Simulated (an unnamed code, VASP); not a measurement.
Given: the input of a run of the unnamed code on NiO2.

The input input.yaml:

```yaml
crystal:
  lattice:
    - [1.3831788867, 0.7985787026, 6.8800359748]
    - [-1.3831788867, 0.7985787026, 6.8800359748]
    - [0.0, -1.5971574051, 6.8800359748]
  atoms:
    - { symbol: Ni, position: [0.0, 0.0, 0.0], spin: 1.0 }
    - { symbol: O, position: [0.378789, 0.378789, 0.378789] }
    - { symbol: O, position: [0.621211, 0.621211, 0.621211] }
hamiltonian:
  xc: pbesol
  pseudopotentials: { kind: paw }
magnetization:
  spin_polarized: true
kpoints:
  mp_grid: { grid: [11, 11, 11] }
scf:
  occupations: { method: fermi_dirac, width: 0.05 }
output:
  forces: true
  stress: true
  eigenvalues: true
```

Potentials or basis: unnamed-code PAW.

The run is started by

```sh
$ dft run input.yaml --threads 1 --pin off --max-ram 3584MiB --backend cpu --events-out ev --progress --plain --runs-dir out
```

Problem. Set up the same calculation for VASP 6.6.1. Potentials there: VASP PAW PBE potentials, release 64 (Ni, O).

Solution. As run (the cutoff follows the program's own potentials):

File INCAR:

```
SYSTEM = NiO2
ALGO = Normal
EDIFF = 1E-7
ENCUT = 520
GGA = PS
ISIF = 2
ISMEAR = -1
ISPIN = 2
LASPH = .True.
LCHARG = .True.
LELF = .True.
LMAXMIX = 4
LORBIT = 11
LREAL = .False.
LVHAR = .True.
LWAVE = .False.
MAGMOM = 1 0 0
NBANDS = 22
NELM = 150
PREC = Accurate
SIGMA = 0.05
```

KPOINTS

```
k-points
0
Gamma
  11 11 11
  0 0 0
```

The input POSCAR:

```
NiO2
1.0
    1.3831788867      0.7985787026      6.8800359748
   -1.3831788867      0.7985787026      6.8800359748
    0.0000000000     -1.5971574051      6.8800359748
Ni O
1 2
Direct
    0.0000000000      0.0000000000      0.0000000000
    0.3787890000      0.3787890000      0.3787890000
    0.6212110000      0.6212110000      0.6212110000
```

Potentials or basis: VASP PAW PBE potentials, release 64 (Ni, O).

Command:

```console
$ cat potpaw_PBE.64/Ni/POTCAR potpaw_PBE.64/O/POTCAR > POTCAR
$ mpirun -np 1 vasp_std > vasp.out
```

Both were run:

|  | VASP | unnamed code | unnamed code less VASP |
| --- | --- | --- | --- |
| gap on the k mesh at the Fermi level (eV) | 1.30 | 1.32 | +0.020 |
| least direct gap on the mesh (eV) | 1.58 | 1.60 | +0.019 |
| pressure (GPa) | 1.9 | 1.5 | -0.48 |
| traceless stress, the component that is largest in VASP (GPa) | -1.27 | -1.07 | +0.203 |
| rms of the force components (eV/Å) | 0.062 | 0.029 | -0.0328 |
| net moment per atom (μB) | 0.00 | 0.00 | 0.000 |

VASP's potentials were made for PBE, not for PBEsol. Atom by atom the forces differ by 0.033 eV/Å (rms over components). VASP's potentials hold 22 valence electrons a cell and the unnamed code's 30, so a difference there can come from the potentials and not from the codes.

Noted on the unnamed code's run: odd divisions of the mesh miss points on the zone boundary, where band edges often lie, so the gap on the mesh can be too wide.

How long it took:

|  | unnamed code | VASP |
| --- | --- | --- |
| wall time | 16 s | not given |
| run on | 1 thread | 1 core |
| processor | Intel Xeon at 2.3 GHz | Intel Xeon Platinum 8259CL (Skylake/Cascade Lake) |
| launch command | `dft run input.yaml --threads 1 --pin off --max-ram 3584MiB --backend cpu --events-out ev --progress --plain --runs-dir out` | `mpirun -np 1 vasp_std > vasp.out` |

Each time is that of a single run on a shared host, so it is rough. A run may also have computed things that aren't shown. The unnamed code was a development build. These times show the scale of the cost.
